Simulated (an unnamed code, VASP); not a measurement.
# Two plane-wave programs on AlPt

The input INCAR:

```
SYSTEM = AlPt
ALGO = Fast ; EDIFF = 1E-6
ENCUT = 520 ; GGA = PS
ISIF = 2 ; ISMEAR = 0
LASPH = .True. ; LCHARG = .False.
LREAL = .False. ; LWAVE = .False.
NBANDS = 36 ; NELM = 60
PREC = Accurate ; SIGMA = 0.15
```

The input KPOINTS:

```
k-points
0
Gamma
  8 8 8
  0 0 0
```

POSCAR

```
AlPt
1.0
    4.8685043982      0.0000000000      0.0000000000
    0.0000000000      4.8685043982      0.0000000000
    0.0000000000      0.0000000000      4.8685043982
Al Pt
4 4
Direct
    0.8451827568      0.8451827568      0.8451827568
    0.6548172432      0.1548172432      0.3451827568
    0.3451827568      0.6548172432      0.1548172432
    0.1548172432      0.3451827568      0.6548172432
    0.1332297657      0.1332297657      0.1332297657
    0.3667702343      0.8667702343      0.6332297657
    0.6332297657      0.3667702343      0.8667702343
    0.8667702343      0.6332297657      0.3667702343
```

Input for the unnamed code:

```yaml
crystal:
  lattice:
    - [4.8685043982, 0.0, 0.0]
    - [0.0, 4.8685043982, 0.0]
    - [0.0, 0.0, 4.8685043982]
  atoms:
    - { symbol: Al, position: [0.8451827568, 0.8451827568, 0.8451827568] }
    - { symbol: Al, position: [0.6548172432, 0.1548172432, 0.3451827568] }
    - { symbol: Al, position: [0.3451827568, 0.6548172432, 0.1548172432] }
    - { symbol: Al, position: [0.1548172432, 0.3451827568, 0.6548172432] }
    - { symbol: Pt, position: [0.1332297657, 0.1332297657, 0.1332297657] }
    - { symbol: Pt, position: [0.3667702343, 0.8667702343, 0.6332297657] }
    - { symbol: Pt, position: [0.6332297657, 0.3667702343, 0.8667702343] }
    - { symbol: Pt, position: [0.8667702343, 0.6332297657, 0.3667702343] }
basis:
  ecutwfc: 420
kpoints:
  mp_grid: { grid: [8, 8, 8] }
hamiltonian:
  xc: pbesol
scf:
  occupations: { method: gaussian, width: 0.15 }
output:
  forces: true
  stress: true
  eigenvalues: true
  write_density: true
  write_potential: true
  elf: true
  volumetric_format: npy
```

Change from the starting cell: mode 4 (98.1 1/cm) frozen in, largest displacement +0.175 Å.

Alike in both runs: task single point; functional PBEsol; k mesh 8 × 8 × 8; occupations gaussian, width 0.15 eV; no spin polarisation.

|  | VASP | unnamed code |
| --- | --- | --- |
| version | VASP 6.6.1 | unnamed code |
| potentials or method | VASP PAW PBE potentials, release 64 (Al, Pt) | scalar-relativistic, plane waves, PAW |
| plane-wave cutoff (eV) | 520 | 420 |
| valence electrons in the cell | 52 | 84 |

```csv
,VASP,unnamed code,unnamed code less VASP
gap on the k mesh at the Fermi level (eV),none,none,-
pressure (GPa),3.0,3.1,+0.04
rms of the force components (eV/Å),0.454,0.450,-0.0037
```

VASP's potentials were made for PBE, not for PBEsol. Atom by atom the forces differ by 0.004 eV/Å (rms over components). A gap of «none» marks a metal or a gap that the smearing closes. VASP's potentials hold 52 valence electrons a cell and the unnamed code's 84, so a difference there can come from the potentials and not from the codes.

Spin-orbit coupling is off throughout.

How long it took:

|  | unnamed code | VASP |
| --- | --- | --- |
| wall time | 28 s | not given |
| run on | 2 threads | 1 core |
| processor | Arm Neoverse N1 | Intel Xeon Platinum 8375C (Ice Lake) |
| launch command | `dft run input.yaml --threads 2 --pin off --max-ram 5120MiB --backend cpu --events-out ev --progress --plain --runs-dir out` | `mpirun -np 1 vasp_std > vasp.out` |

Each time is that of a single run on a shared host, so it is rough. A time includes anything else that the run computed. The unnamed code was a development build. These times show the scale of the cost.
